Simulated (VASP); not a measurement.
# Sr3Zn in VASP: further runs, part 3 of 3

VASP 6.6.1. The steps go on from the part before.

## Step 6: Single point, PBE (atoms moved at random)

INCAR

```
SYSTEM = Sr3Zn
ALGO = Fast
EDIFF = 1E-6
ENCUT = 520
GGA = PE
ISIF = 2
ISMEAR = -1
LASPH = .TRUE.
LCHARG = .FALSE.
LREAL = .FALSE.
LWAVE = .FALSE.
NBANDS = 29
NELM = 60
PREC = Accurate
SIGMA = 0.05
```

KPOINTS

```
k-points
0
G
  5 5 5
  0 0 0
```

POSCAR

```
Sr3Zn
1.0
    5.4799420000      0.0000000000      0.0000000000
    0.0000000000      5.4799420000      0.0000000000
    0.0000000000      0.0000000000      5.4799420000
Sr Zn
3 1
Direct
   -0.0065920000      0.5088100000      0.5004150000
    0.4944390000      0.4988390000     -0.0037750000
    0.4943060000     -0.0040140000      0.4952310000
   -0.0106380000     -0.0056960000      0.0076850000
```

Potentials or basis: VASP PAW PBE potentials, release 64 (Sr_sv, Zn).

Run with:

```sh
$ cat potpaw_PBE.64/Sr_sv/POTCAR potpaw_PBE.64/Zn/POTCAR > POTCAR
$ mpirun -np 1 vasp_std > vasp.out
```

OUTCAR:

```text
SYSTEM = Sr3Zn
   EDIFF = 1E-6
   ENCUT = 520
   GGA = PE
   ISIF = 2
   ISMEAR = -1
   LASPH = .TRUE.
   LREAL = .FALSE.
   NELM = 60
   PREC = Accurate

 ion  position               nearest neighbor table
   1  0.993  0.509  0.500-   4 3.79   3 3.82   3 3.83   4 3.85   2 3.86   2 3.86   2 3.89   2 3.90
                             4 3.90   3 3.92   3 3.93   4 3.96
   2  0.494  0.499  0.996-   4 3.84   1 3.86   3 3.86   1 3.86   3 3.87   4 3.87   4 3.88   3 3.88
                             1 3.89   3 3.89   1 3.90   4 3.91
   3  0.494  0.996  0.495-   4 3.81   1 3.82   1 3.83   4 3.85   2 3.86   2 3.87   2 3.88   2 3.89
                             4 3.90   1 3.92   1 3.93   4 3.94
   4  0.989  0.994  0.008-   1 3.79   3 3.81   2 3.84   3 3.85   1 3.85   2 3.87   2 3.88   1 3.90
                             3 3.90   2 3.91   3 3.94   1 3.96

  LATTYP: Found a simple cubic cell.
 ALAT       =     5.4799420000

  Lattice vectors:

 A1 = (   5.4799420000,   0.0000000000,   0.0000000000)
 A2 = (   0.0000000000,   5.4799420000,   0.0000000000)
 A3 = (   0.0000000000,   0.0000000000,   5.4799420000)

Analysis of symmetry for initial positions (statically):
=====================================================================
 Subroutine PRICEL returns:
 Original cell was already a primitive cell.

 Routine SETGRP: Setting up the symmetry group for a
 simple cubic supercell.

 Subroutine GETGRP returns: Found  1 space group operations
 (whereof  1 operations were pure point group operations)
 out of a pool of 48 trial point group operations.

The static configuration has the point symmetry C_1 .

Analysis of symmetry for dynamics (positions and initial velocities):
=====================================================================
 Subroutine PRICEL returns:
 Original cell was already a primitive cell.

 Routine SETGRP: Setting up the symmetry group for a
 simple cubic supercell.

 Subroutine GETGRP returns: Found  1 space group operations
 (whereof  1 operations were pure point group operations)
 out of a pool of 48 trial point group operations.

The dynamic configuration has the point symmetry C_1 .

 Subroutine INISYM returns: Found  1 space group operations
 (whereof  1 operations are pure point group operations),
 and found     1 'primitive' translations

----------------------------------------------------------------------------------------

                                     Primitive cell

  volume of cell :     164.5614

  direct lattice vectors                    reciprocal lattice vectors
     5.479942000  0.000000000  0.000000000     0.182483683  0.000000000  0.000000000
     0.000000000  5.479942000  0.000000000     0.000000000  0.182483683  0.000000000
     0.000000000  0.000000000  5.479942000     0.000000000  0.000000000  0.182483683

  length of vectors
     5.479942000  5.479942000  5.479942000     0.182483683  0.182483683  0.182483683

  position of ions in fractional coordinates (direct lattice)
     0.993408000  0.508810000  0.500415000
     0.494439000  0.498839000  0.996225000
     0.494306000  0.995986000  0.495231000
     0.989362000  0.994304000  0.007685000

[... 28 lines left out ...]
 Subroutine IBZKPT returns following result:
 ===========================================

 Found     63 irreducible k-points:

 Following reciprocal coordinates:
            Coordinates               Weight
  0.000000  0.000000  0.000000      1.000000
  0.200000  0.000000  0.000000      2.000000
  0.000000  0.200000  0.000000      2.000000
  0.000000  0.000000  0.200000      2.000000
  0.400000  0.000000  0.000000      2.000000
  0.000000  0.400000  0.000000      2.000000
[... 16 lines left out ...]
  0.000000 -0.200000  0.400000      2.000000
  0.400000 -0.200000  0.000000      2.000000
 [... further k-points ...]
   k-points           NKPTS =     63   k-points in BZ     NKDIM =     63   number of bands    NBANDS=     29
   number of dos      NEDOS =    301   number of ions     NIONS =      4
   total plane-waves  NPLWV =  74088
   dimension x,y,z NGX =    42 NGY =   42 NGZ =   42
   dimension x,y,z NGXF=    84 NGYF=   84 NGZF=   84
   ions per type =               3   1
   NGX,Y,Z   is equivalent  to a cutoff of  12.74, 12.74, 12.74 a.u.
   NGXF,Y,Z  is equivalent  to a cutoff of  25.48, 25.48, 25.48 a.u.
 SYSTEM =  Sr3Zn
   PREC   = accura    normal or accurate (medium, high low for compatibility)
   ISTART =      0    job   : 0-new  1-cont  2-samecut
   ICHARG =      2    charge: 1-file 2-atom 10-const
   ISPIN  =      1    spin polarized calculation?
   LNONCOLLINEAR =      F non collinear calculations
   LSORBIT =      F    spin-orbit coupling
   LASPH  =      T    aspherical Exc in radial PAW
   ENCUT  =  520.0 eV  38.22 Ry    6.18 a.u.  10.19 10.19 10.19*2*pi/ulx,y,z
   NELM   =     60;   NELMIN=  2; NELMDL= -5     # of ELM steps
   EDIFF  = 0.1E-05   stopping-criterion for ELM
   LREAL  =      F    real-space projection
   EDIFFG = 0.1E-04   stopping-criterion for IOM
   NSW    =      0    number of steps for IOM
   IBRION =     -1    ionic relax: 0-MD 1-quasi-New 2-CG
   NFREE  =      0    steps in history (QN), initial steepest desc. (CG)
   ISIF   =      2    stress and relaxation
   ISYM   =      2    0-nonsym 1-usesym 2-fastsym
   POTIM  = 0.5000    time-step for ionic-motion
   TEBEG  =    0.0;   TEEND  =   0.0 temperature during run
   PSTRESS=    0.0 pullay stress
   NELECT =      42.0000    total number of electrons
   NUPDOWN=      -1.0000    fix difference up-down
   EMIN   =  10.00;   EMAX   =-10.00  energy-range for DOS
   EFERMI =   0.00;   METHOD = LEGACY
   ISMEAR =    -1;   SIGMA  =   0.05  broadening in eV -4-tet -1-fermi 0-gaus
   EFERMI_NEDOS =   21; number of points for ismear=-14 and -15
   IALGO  =     68    algorithm
   IMIX   =      4    mixing-type and parameters
     AMIX     =   0.40;   BMIX     =  1.00
     AMIX_MAG =   1.60;   BMIX_MAG =  1.00
  volume/ion in A,a.u.               =      41.14       277.63
  Fermi-wavevector in a.u.,A,eV,Ry     =   1.038441  1.962370 14.671984  1.078360
  Thomas-Fermi vector in A             =   2.172926
   LORBIT       =      0    0 simple, 1 ext, 2 COOP (PROOUT), +10 PAW based schemes
   GGA     = PE    functional components
   LHFCALC =     F    Hartree Fock is set to
   AEXX    =    0.0000 exact exchange contribution
   IVDW    =     0    specifies the selected vdW correction
   LEPSILON=     F    determine dielectric tensor
   LRPA    =     F    only Hartree local field effects (RPA)
 non-spin polarized calculation
 RMM-DIIS sequential band-by-band and
  energy-cutoff  :      520.00
  volume of cell :      164.56
 maximum number of plane-waves:      4447
 NGX is ok and might be reduce to    42
   NGX = 21   NGY = 21   NGZ = 21

 number of electron      42.0000008 magnetization

 Free energy of the ion-electron system (eV)
  ---------------------------------------------------
  ext. energy  EPLUGINS =         0.00000000
  ---------------------------------------------------
  free energy    TOTEN  =        -5.71305916 eV

  energy without entropy =       -5.66149995  energy(sigma->0) =       -5.68727955

 E-fermi :   1.8299     XC(G=0):  -8.0567

 val. band max:        1.8058935096   @ k =   0.4000   0.2000   0.2000
 cond. band min:       1.8403478553   @ k =  -0.2000  -0.2000   0.2000
 fundamental gap:      0.0344543457
 Fermi energy:         1.8299310034

 k-point     1 :       0.0000    0.0000    0.0000
  band No.  band energies     occupation
      1     -34.5151      2.00000
      2     -34.4650      2.00000
      3     -34.4639      2.00000
      4     -16.6733      2.00000
      5     -16.6723      2.00000
      6     -16.6722      2.00000
[... 757 lines left out ...]
     28       4.3555      0.00000
     29       4.3922      0.00000

 [... further k-points ...]

------------------------ aborting loop because EDIFF is reached ----------------------------------------

  FORCE on cell =-STRESS in cart. coord.  units (eV):
  Direction    XX          YY          ZZ          XY          YZ          ZX
  --------------------------------------------------------------------------------------
  -------------------------------------------------------------------------------------
  Total        0.1096217      0.0952131      0.0946677      0.0003792     -0.0145506     -0.0051386
  in kB        1.0672818      0.9269997      0.9216894      0.0036924     -0.1416656     -0.0500299
  external PRESSURE =       0.9719903 kB  Pullay stress =       0.0000000 kB

 VOLUME and BASIS-vectors are now :
 -----------------------------------------------------------------------------
  energy-cutoff  :      520.00
  volume of cell :      164.56
      direct lattice vectors                 reciprocal lattice vectors
     5.479942000  0.000000000  0.000000000     0.182483683  0.000000000  0.000000000
     0.000000000  5.479942000  0.000000000     0.000000000  0.182483683  0.000000000
     0.000000000  0.000000000  5.479942000     0.000000000  0.000000000  0.182483683

 POSITION                                       TOTAL-FORCE (eV/Angst)
 -----------------------------------------------------------------------------------
      5.44382      2.78825      2.74225         0.009376     -0.098496     -0.038899
      2.70950      2.73361      5.45926        -0.005439     -0.041105      0.060014
      2.70877      5.45795      2.71384        -0.004860      0.151899     -0.009474
      5.42165      5.44873      0.04211         0.000924     -0.012299     -0.011642
 -----------------------------------------------------------------------------------
    total drift:                               -0.000181      0.000178     -0.001123

  FREE ENERGIE OF THE ION-ELECTRON SYSTEM (eV)
  ---------------------------------------------------
  free  energy   TOTEN  =        -5.7130591559 eV

  energy  without entropy=       -5.6614999526  energy(sigma->0) =       -5.68727955
```

stdout:

```text
POSCAR found type information on POSCAR SrZn
 POSCAR found :  2 types and       4 ions
 scaLAPACK will be used
 LDA part: xc-table for (Slater+PW92), standard interpolation
 POSCAR, INCAR and KPOINTS ok, starting setup
 FFT: planning ... GRIDC
 FFT: planning ... GRID_SOFT
 FFT: planning ... GRID
 WAVECAR not read
 entering main loop
WARNING in EDDRMM: call to ZHEGV failed, returncode =   8  4     22
WARNING in EDDRMM: call to ZHEGV failed, returncode =   8  4     23
WARNING in EDDRMM: call to ZHEGV failed, returncode =   6  3     27
WARNING in EDDRMM: call to ZHEGV failed, returncode =   8  4     25
WARNING in EDDRMM: call to ZHEGV failed, returncode =   8  4     17
WARNING in EDDRMM: call to ZHEGV failed, returncode =   6  3     13
WARNING in EDDRMM: call to ZHEGV failed, returncode =   8  4     13
WARNING in EDDRMM: call to ZHEGV failed, returncode =   6  3     25
WARNING in EDDRMM: call to ZHEGV failed, returncode =   8  4     25
WARNING in EDDRMM: call to ZHEGV failed, returncode =   8  4     27
```

It took 8.6 min on 1 thread of Intel Xeon Platinum 8259CL at 2.50GHz (Skylake/Cascade Lake), shared host; peak memory 0.44 GiB.

What came out:

```
Free energy            : -5.7131 eV
Pressure               : 0.1 GPa
Largest force          : 0.152 eV/Å
Band gap on the k mesh : zero (bands 21 and 22 overlap by 0.42 eV)
```

Forces in eV/Å, atoms in the order of the input:
```
Sr   0.009 -0.098 -0.039
Sr  -0.005 -0.041  0.060
Sr  -0.005  0.152 -0.009
Zn   0.001 -0.012 -0.012
```

Caveat: the cell differs from its parent crystal (atoms moved at random).

## Step 7: Summary

| cell | gap on the mesh (eV) | pressure (GPa) |
| --- | --- | --- |
| a = 5.480 Å, 4 atoms, atomic positions A | none | 0.1 |
| a = 5.516 Å, 4 atoms, atomic positions A | none | -0.2 |
| a = 5.552 Å, 4 atoms, atomic positions A | none | -0.4 |
| a = 5.587 Å, 4 atoms, atomic positions A | none | -0.7 |
| a = 5.480 Å, 4 atoms, atomic positions B | none | 0.1 |

Alike in all rows: task single point; level PBE; potentials or basis VASP PAW PBE potentials, release 64 (Sr_sv, Zn); no spin polarisation; k mesh 5 × 5 × 5; cutoff (eV) 520; smearing fermi-dirac 0.05 eV.

Total energies depend on the potentials used, so only differences within one code and one set of settings carry meaning.
